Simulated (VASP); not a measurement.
HgPd: electric field gradients with PBEsol

HgPd:

```
Hg Pd
1.0
     3.02995    0.00000    0.00000
     0.00000    3.02995    0.00000
     0.00000    0.00000    3.72892
Hg Pd
1 1
Direct
  0.00000 0.00000 0.00000
  0.50000 0.50000 0.50000
```

This cell differs from its parent crystal: zz strain of +1 %.

| Quantity | Value |
| --- | --- |
| Program | VASP 6.6.1 |
| Task | electric field gradients |
| Functional | PBEsol |
| Potentials or basis | VASP PAW PBE potentials, release 64 (Hg, Pd) |
| Cutoff | 400 eV |
| k mesh | 11 × 11 × 9 |
| Occupations | fermi-dirac, width 0.05 eV |
| Spin | no spin polarisation |
| Dipole correction | no |
| Further INCAR settings | ALGO = Normal; EDIFF = 1e-08; NBANDS = 18 |

* Pressure: -0.6 GPa
* Band gap on the k mesh: zero (bands 11 and 12 overlap by 3.23 eV)
* Largest electric field gradient by atom: Hg -82.3; Pd +18.3 V/Å²

Stress tensor (GPa, compression positive):
```
-0.72  0.00  0.00
 0.00 -0.72  0.00
 0.00  0.00 -0.27
```

Levels at points of the mesh, in eV from the Fermi level:
```tsv
k point	band 8	band 9	band 10	band 11	band 12	band 13	band 14	band 15
(0.00, 0.00, 0.00)	-2.70	-1.47	-1.47	-1.32	2.55	8.22	8.22	8.25
```

Electric field gradients, principal values (V/Å²):
```tsv
atom	least	middle	greatest (by size)
1 Hg	41.172	41.172	-82.344
2 Pd	-9.134	-9.134	18.269
```

Wall time 37 s on 1 thread of Intel Xeon 8481C, on a shared host, peak memory 0.16 GiB.

Caveat: the cell differs from its parent crystal (zz strain of +1 %); without QUAD_EFG the Cq values of the log hold for a quadrupole moment of 1 mb, not for the nuclei; the PAW data sets were made with another functional, which shifts forces and pressure a little; spin-orbit coupling is left out, which moves the levels of the heavy elements.
